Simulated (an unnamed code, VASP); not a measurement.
**One calculation of NaCl, two programs**

```
CELL_PARAMETERS angstrom
0.00000 3.05829 2.94502
3.05829 0.00000 2.94502
3.05829 3.05829 0.00000
ATOMIC_POSITIONS crystal
Na 0.00000 0.00000 0.00000
Cl 0.50000 0.50000 0.50000
```

Change from the starting cell: strain +0.080 along x and y, +0.040 along z, atoms carried along.

Alike in both runs: task single point; functional PBEsol; k mesh 8 × 8 × 8; occupations gaussian, width 0.05 eV; no spin polarisation.

```csv
,VASP,unnamed code
version,VASP 6.6.1,unnamed code
potentials or method,"VASP PAW PBE potentials, release 64 (Na_pv, Cl)","scalar-relativistic, plane waves, PAW"
plane-wave cutoff (eV),520,420
valence electrons in the cell,14,16
```

```tsv
	VASP	unnamed code	unnamed code less VASP
gap on the k mesh at the Fermi level (eV)	4.28	4.28	+0.002
least direct gap on the mesh (eV)	4.28	4.28	+0.002
pressure (GPa)	-3.4	-3.4	+0.02
traceless stress, the component that is largest in VASP (GPa)	0.19	0.18	-0.008
```

VASP's potentials were made for PBE, not for PBEsol. VASP's potentials hold 14 valence electrons a cell and the unnamed code's 16, so a difference there can come from the potentials and not from the codes.

Time and hardware:

|  | VASP | unnamed code |
| --- | --- | --- |
| wall time | not given | 2.3 s |
| run on | 1 core | 1 thread |
| processor | AMD EPYC 9R45 (Zen 5) | not recorded |
| launch command | `mpirun -np 1 vasp_std > vasp.out` | `dft run input.yaml --threads 1 --pin off --max-ram 1228MiB --backend cpu --events-out ev --progress --plain --runs-dir out` |

Each run was timed once on a host shared with other jobs, which can slow it. A time includes anything else that the run computed. The unnamed code was a development build.
